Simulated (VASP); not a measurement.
# Sn8O15 (a cell with a defect) in VASP: single point with PBE

Aim: the single point of Sn8O15 (a cell with a defect) with PBE.

All numbers are computed with VASP 6.6.1; they aren't measurements. Logs are shortened: lines on timing, memory, paths and dates and some standing lists are left out, and cuts for length are marked.

## Step 1: The cell of the first run

The cell holds a defect, 23 atoms: a = 6.827 Å, b = 6.827 Å, c = 6.476 Å, α = 90.00°, β = 90.00°, γ = 90.00°.

## Step 2: Single point, PBE

Contents of INCAR:

```
PREC     = Accurate       # precision mode
ENCUT    = 520            # plane-wave cutoff, eV
EDIFF    = 1E-6           # SCF threshold, eV
ISMEAR   = -1             # smearing method
SIGMA    = 0.01           # smearing width, eV
LREAL    = F              # projectors in reciprocal space
LASPH    = T              # aspherical terms in the spheres
NELM     = 120            # most SCF steps
ALGO     = Normal         # electronic algorithm
ISIF     = 2              # what is computed and relaxed
LWAVE    = F              # write WAVECAR
LCHARG   = T              # write CHGCAR
GGA      = PE             # functional
LELF     = T              # ELF
LVHAR    = T            
NBANDS   = 118            # bands
GGA_COMPAT= F
```

Contents of KPOINTS:

```
Automatic mesh
0
Gamma
  2 2 2
  0.5 0.5 0.5
```

Contents of POSCAR:

```
Sn8O15
1.0
    4.8274600300      4.8274600300      0.0000000000
   -4.8274600300      4.8274600300      0.0000000000
    0.0000000000      0.0000000000      6.4759066800
Sn O
8 15
Direct
    0.0805458700      0.4860389100      0.2282502700
    0.4733777200      0.0037334700      0.2493224100
   -0.0107918100      0.0007777100      0.0012324600
    0.5059597100      0.5020834000     -0.0043467500
   -0.0403557200      0.4917239600      0.7801527400
    0.5003799200      0.0026118200      0.7526229800
   -0.0085779700     -0.0161028100      0.4985366700
    0.5893773000      0.5048947700      0.4886254000
    0.0156582500      0.8033452200      0.2378304000
    0.4350198100      0.3183248400      0.2522488500
    0.0047048400      0.1921704000      0.2534508500
    0.4591888700      0.6932584900      0.2466244000
    0.2953838100      0.0048648100     -0.0108681300
    0.8097414700      0.4922966900      0.0443429100
    0.2029675200      0.4971361600     -0.0463424500
    0.6825694600      0.0086771100      0.0148502600
   -0.0276962100      0.8049314500      0.7610457800
    0.5167447500      0.3076537600      0.7506331600
   -0.0214776800      0.1906458300      0.7476663300
    0.5158479700      0.6970856800      0.7519003100
    0.2958955800     -0.0022633300      0.5109442900
    0.9833825400      0.5372544400      0.4932995900
    0.6838958100     -0.0000791400      0.4885113200
```

Potentials or basis: VASP PAW PBE potentials, release 64 (Sn_d, O).

Launch:

```
$ cat potpaw_PBE.64/Sn_d/POTCAR potpaw_PBE.64/O/POTCAR > POTCAR
$ mpirun -np 1 vasp_std > vasp.out
```

OUTCAR:

```text
PREC = Accurate
   ENCUT = 520
   EDIFF = 1E-6
   ISMEAR = -1
   LREAL = F
   LASPH = T
   NELM = 120
   ISIF = 2
   GGA = PE

 ion  position               nearest neighbor table
   1  0.081  0.486  0.228-  22 1.87  15 1.97  11 2.08  14 2.20   9 2.21  10 2.68   5 3.02   4 3.27
                             5 3.67   3 3.68   8 3.76
   2  0.473  0.004  0.249-  13 2.08  21 2.08  16 2.08  23 2.11  12 2.12  10 2.16   6 3.22   6 3.26
                             7 3.67   3 3.68
   3  0.989  0.001  0.001-   9 2.05  17 2.05  13 2.09  19 2.09  11 2.09  16 2.10   7 3.22   7 3.26
                             5 3.65   2 3.68   1 3.68   6 3.71
   4  0.506  0.502  0.996-  20 2.07  18 2.07  15 2.09  14 2.10  12 2.11  10 2.14   8 3.24   1 3.27
                             8 3.33   5 3.40   6 3.76
   5  0.960  0.492  0.780-  22 1.89  14 1.99  15 2.01  19 2.07  17 2.14   1 3.02   8 3.16   4 3.40
                             3 3.65   1 3.67
   6  0.500  0.003  0.753-  13 2.07  18 2.09  20 2.09  21 2.10  16 2.11  23 2.12   2 3.22   2 3.26
                             3 3.71   7 3.74   4 3.76
   7  0.991  0.984  0.499-  21 2.08   9 2.10  17 2.10  23 2.10  11 2.13  19 2.15   3 3.22   3 3.26
                             2 3.67   6 3.74
   8  0.589  0.505  0.489-  20 2.21  12 2.21  18 2.22  10 2.25  22 2.70   5 3.16   4 3.24   4 3.33
                             1 3.76
   9  0.016  0.803  0.238-   3 2.05   7 2.10   1 2.21
  10  0.435  0.318  0.252-   4 2.14   2 2.16   8 2.25   1 2.68
  11  0.005  0.192  0.253-   1 2.08   3 2.09   7 2.13
  12  0.459  0.693  0.247-   4 2.11   2 2.12   8 2.21
  13  0.295  0.005  0.989-   6 2.07   2 2.08   3 2.09
  14  0.810  0.492  0.044-   5 1.99   4 2.10   1 2.20
  15  0.203  0.497  0.954-   1 1.97   5 2.01   4 2.09
  16  0.683  0.009  0.015-   2 2.08   3 2.10   6 2.11
  17  0.972  0.805  0.761-   3 2.05   7 2.10   5 2.14
  18  0.517  0.308  0.751-   4 2.07   6 2.09   8 2.22
  19  0.979  0.191  0.748-   5 2.07   3 2.09   7 2.15
  20  0.516  0.697  0.752-   4 2.07   6 2.09   8 2.21
  21  0.296  0.998  0.511-   7 2.08   2 2.08   6 2.10
  22  0.983  0.537  0.493-   1 1.87   5 1.89   8 2.70
  23  0.684  1.000  0.489-   7 2.10   2 2.11   6 2.12

  LATTYP: Found a simple tetragonal cell.
 ALAT       =     6.8270594462
 C/A-ratio  =     0.9485645659

  Lattice vectors:

 A1 = (   4.8274600300,   4.8274600300,   0.0000000000)
 A2 = (  -4.8274600300,   4.8274600300,   0.0000000000)
 A3 = (   0.0000000000,   0.0000000000,   6.4759066800)

Analysis of symmetry for initial positions (statically):
=====================================================================
 Subroutine PRICEL returns:
 Original cell was already a primitive cell.

 Routine SETGRP: Setting up the symmetry group for a
 simple tetragonal supercell.

 Subroutine GETGRP returns: Found  1 space group operations
 (whereof  1 operations were pure point group operations)
 out of a pool of 16 trial point group operations.

The static configuration has the point symmetry C_1 .

Analysis of symmetry for dynamics (positions and initial velocities):
=====================================================================
 Subroutine PRICEL returns:
 Original cell was already a primitive cell.

 Routine SETGRP: Setting up the symmetry group for a
 simple tetragonal supercell.

 Subroutine GETGRP returns: Found  1 space group operations
 (whereof  1 operations were pure point group operations)
 out of a pool of 16 trial point group operations.

The dynamic configuration has the point symmetry C_1 .

 Subroutine INISYM returns: Found  1 space group operations
 (whereof  1 operations are pure point group operations),
 and found     1 'primitive' translations

----------------------------------------------------------------------------------------

                                     Primitive cell

  volume of cell :     301.8339

  direct lattice vectors                    reciprocal lattice vectors
     4.827460030  4.827460030  0.000000000     0.103574136  0.103574136  0.000000000
    -4.827460030  4.827460030  0.000000000    -0.103574136  0.103574136  0.000000000
     0.000000000  0.000000000  6.475906680     0.000000000  0.000000000  0.154418532

  length of vectors
     6.827059446  6.827059446  6.475906680     0.146475947  0.146475947  0.154418532

  position of ions in fractional coordinates (direct lattice)
     0.080545870  0.486038910  0.228250270
     0.473377720  0.003733470  0.249322410
     0.989208190  0.000777710  0.001232460
     0.505959710  0.502083400  0.995653250
     0.959644280  0.491723960  0.780152740
     0.500379920  0.002611820  0.752622980
[... 15 lines left out ...]
     0.983382540  0.537254440  0.493299590
     0.683895810  0.999920860  0.488511320

  ion indices of the primitive-cell ions
   primitive index   ion index
                 1           1
                 2           2
                 3           3
                 4           4
                 5           5
                 6           6
[... 15 lines left out ...]
                22          22
                23          23

----------------------------------------------------------------------------------------

 KPOINTS: Automatic mesh

Automatic generation of k-mesh.
 Grid dimensions read from file:
 generate k-points for:    2    2    2

 Generating k-lattice:

  Cartesian coordinates                     Fractional coordinates (reciprocal lattice)
     0.051787068  0.051787068  0.000000000     0.500000000  0.000000000  0.000000000
    -0.051787068  0.051787068  0.000000000     0.000000000  0.500000000  0.000000000
     0.000000000  0.000000000  0.077209266     0.000000000  0.000000000  0.500000000

  Length of vectors
     0.073237974  0.073237974  0.077209266

  Shift w.r.t. Gamma in fractional coordinates (k-lattice)
     0.500000000  0.500000000  0.500000000

 Subroutine IBZKPT returns following result:
 ===========================================

 Found      4 irreducible k-points:

 Following reciprocal coordinates:
            Coordinates               Weight
  0.250000  0.250000  0.250000      2.000000
 -0.250000  0.250000  0.250000      2.000000
 -0.250000 -0.250000  0.250000      2.000000
  0.250000 -0.250000  0.250000      2.000000
   k-points           NKPTS =      4   k-points in BZ     NKDIM =      4   number of bands    NBANDS=    118
   number of dos      NEDOS =    301   number of ions     NIONS =     23
   total plane-waves  NPLWV = 139968
   dimension x,y,z NGX =    54 NGY =   54 NGZ =   48
   dimension x,y,z NGXF=   108 NGYF=  108 NGZF=   96
   ions per type =               8  15
   NGX,Y,Z   is equivalent  to a cutoff of  13.15, 13.15, 12.32 a.u.
   NGXF,Y,Z  is equivalent  to a cutoff of  26.30, 26.30, 24.64 a.u.
 SYSTEM =  unknown system
   PREC   = accura    normal or accurate (medium, high low for compatibility)
   ISTART =      0    job   : 0-new  1-cont  2-samecut
   ICHARG =      2    charge: 1-file 2-atom 10-const
   ISPIN  =      1    spin polarized calculation?
   LNONCOLLINEAR =      F non collinear calculations
   LSORBIT =      F    spin-orbit coupling
   LASPH  =      T    aspherical Exc in radial PAW
   ENCUT  =  520.0 eV  38.22 Ry    6.18 a.u.  12.69 12.69 12.04*2*pi/ulx,y,z
   NELM   =    120;   NELMIN=  2; NELMDL= -5     # of ELM steps
   EDIFF  = 0.1E-05   stopping-criterion for ELM
   LREAL  =      F    real-space projection
   EDIFFG = 0.1E-04   stopping-criterion for IOM
   NSW    =      0    number of steps for IOM
   IBRION =     -1    ionic relax: 0-MD 1-quasi-New 2-CG
   NFREE  =      0    steps in history (QN), initial steepest desc. (CG)
   ISIF   =      2    stress and relaxation
   ISYM   =      2    0-nonsym 1-usesym 2-fastsym
   POTIM  = 0.5000    time-step for ionic-motion
   TEBEG  =    0.0;   TEEND  =   0.0 temperature during run
   PSTRESS=    0.0 pullay stress
   NELECT =     202.0000    total number of electrons
   NUPDOWN=      -1.0000    fix difference up-down
   EMIN   =  10.00;   EMAX   =-10.00  energy-range for DOS
   EFERMI =   0.00;   METHOD = LEGACY
   ISMEAR =    -1;   SIGMA  =   0.01  broadening in eV -4-tet -1-fermi 0-gaus
   EFERMI_NEDOS =   21; number of points for ismear=-14 and -15
   IALGO  =     38    algorithm
   IMIX   =      4    mixing-type and parameters
     AMIX     =   0.40;   BMIX     =  1.00
     AMIX_MAG =   1.60;   BMIX_MAG =  1.00
  volume/ion in A,a.u.               =      13.12        88.56
  Fermi-wavevector in a.u.,A,eV,Ry     =   1.431977  2.706044 27.899528  2.050557
  Thomas-Fermi vector in A             =   2.551655
   LORBIT       =      0    0 simple, 1 ext, 2 COOP (PROOUT), +10 PAW based schemes
   GGA     = PE    functional components
   LHFCALC =     F    Hartree Fock is set to
   AEXX    =    0.0000 exact exchange contribution
   IVDW    =     0    specifies the selected vdW correction
   LEPSILON=     F    determine dielectric tensor
   LRPA    =     F    only Hartree local field effects (RPA)
 non-spin polarized calculation
  energy-cutoff  :      520.00
  volume of cell :      301.83
 maximum number of plane-waves:      8114
 NGX is ok and might be reduce to    50
   NGX = 25   NGY = 25   NGZ = 25

 number of electron     202.0000017 magnetization

 Free energy of the ion-electron system (eV)
  ---------------------------------------------------
  ext. energy  EPLUGINS =         0.00000000
  ---------------------------------------------------
  free energy    TOTEN  =      -138.14772365 eV

  energy without entropy =     -138.14772365  energy(sigma->0) =     -138.14772365

 E-fermi :   6.9142     XC(G=0): -10.8193

 val. band max:        6.6481282553   @ k =  -0.2500  -0.2500   0.2500
 cond. band min:       8.0646648773   @ k =   0.2500   0.2500   0.2500
 fundamental gap:      1.4165366220
 Fermi energy:         6.9142233310

 k-point     1 :       0.2500    0.2500    0.2500
  band No.  band energies     occupation
      1     -16.2593      2.00000
      2     -15.6774      2.00000
      3     -15.4626      2.00000
      4     -15.3622      2.00000
      5     -15.3064      2.00000
      6     -15.2430      2.00000
[... 105 lines left out ...]
    112      12.5797      0.00000
    113      12.6592      0.00000

 k-point     2 :      -0.2500    0.2500    0.2500
  band No.  band energies     occupation
      1     -16.2336      2.00000
      2     -15.7732      2.00000
      3     -15.4310      2.00000
      4     -15.3483      2.00000
      5     -15.2912      2.00000
      6     -15.2415      2.00000
[... 105 lines left out ...]
    112      12.3504      0.00000
    113      12.7176      0.00000

 k-point     3 :      -0.2500   -0.2500    0.2500
  band No.  band energies     occupation
      1     -16.2333      2.00000
      2     -15.7739      2.00000
      3     -15.4288      2.00000
      4     -15.3553      2.00000
      5     -15.2963      2.00000
      6     -15.2480      2.00000
[... 105 lines left out ...]
    112      12.4318      0.00000
    113      12.6307      0.00000

 k-point     4 :       0.2500   -0.2500    0.2500
  band No.  band energies     occupation
      1     -16.2591      2.00000
      2     -15.6778      2.00000
      3     -15.4581      2.00000
      4     -15.3798      2.00000
      5     -15.3012      2.00000
      6     -15.2370      2.00000
[... 105 lines left out ...]
    112      12.4621      0.00000
    113      12.7343      0.00000
 [bands above 113 left out]

------------------------ aborting loop because EDIFF is reached ----------------------------------------

  FORCE on cell =-STRESS in cart. coord.  units (eV):
  Direction    XX          YY          ZZ          XY          YZ          ZX
  --------------------------------------------------------------------------------------
  -------------------------------------------------------------------------------------
  Total        3.8603926      6.0836336     19.8962461      3.7659522     -2.1694018     -0.9718549
  in kB       20.4915168     32.2927986    105.6121239     19.9902137    -11.5154953     -5.1587450
  external PRESSURE =      52.7988131 kB  Pullay stress =       0.0000000 kB

 VOLUME and BASIS-vectors are now :
 -----------------------------------------------------------------------------
  energy-cutoff  :      520.00
  volume of cell :      301.83
      direct lattice vectors                 reciprocal lattice vectors
     4.827460030  4.827460030  0.000000000     0.103574136  0.103574136  0.000000000
    -4.827460030  4.827460030  0.000000000    -0.103574136  0.103574136  0.000000000
     0.000000000  0.000000000  6.475906680     0.000000000  0.000000000  0.154418532

 POSITION                                       TOTAL-FORCE (eV/Angst)
 -----------------------------------------------------------------------------------
     -1.95750      2.73517      1.47813         0.026897     -0.015244     -0.008109
      2.26719      2.30324      1.61459         0.012272     -0.029683     -0.011276
      4.77161      4.77912      0.00798        -0.011667      0.008862      0.005157
      0.01871      4.86629      6.44776         0.006856      0.026337     -0.013670
      2.25887      7.00642      5.05220         0.009748      0.042471     -0.033733
      2.40296      2.42817      4.87392        -0.002699      0.000762      0.006268
[... 15 lines left out ...]
      2.15367      7.34081      3.19456        -0.011935      0.014257      0.047525
     -1.52560      8.12856      3.16355         0.006755      0.012997     -0.033483
 -----------------------------------------------------------------------------------
    total drift:                                0.003051      0.000132      0.001995

  FREE ENERGIE OF THE ION-ELECTRON SYSTEM (eV)
  ---------------------------------------------------
  free  energy   TOTEN  =      -138.1477236531 eV

  energy  without entropy=     -138.1477236531  energy(sigma->0) =     -138.14772365
```

Wall time 6.2 min (1 thread of Oxide Virtual Turin-like, shared host); peak memory 0.36 GiB.

What came out:

```
Free energy            : -138.1477 eV
Pressure               : 5.3 GPa
Largest force          : 0.088 eV/Å
Band gap on the k mesh : 1.42 eV
```

Forces in eV/Å, atoms in the order of the input:
```
Sn   0.027 -0.015 -0.008
Sn   0.012 -0.030 -0.011
Sn  -0.012  0.009  0.005
Sn   0.007  0.026 -0.014
Sn   0.010  0.042 -0.034
Sn  -0.003  0.001  0.006
Sn   0.006 -0.027  0.025
Sn   0.016  0.064  0.013
O    0.009 -0.027  0.008
O    0.057 -0.045  0.023
O    0.018  0.023 -0.024
O   -0.059 -0.005 -0.041
O   -0.051 -0.003  0.023
O   -0.037 -0.064 -0.017
O   -0.007  0.043 -0.032
O    0.003  0.018  0.015
O    0.013 -0.042 -0.014
O    0.037 -0.063  0.049
O    0.016  0.013 -0.001
O   -0.050  0.059  0.006
O   -0.008 -0.005  0.009
O   -0.012  0.014  0.048
O    0.007  0.013 -0.033
```

Caveat: spin-orbit coupling is left out, which moves the levels of the heavy elements.
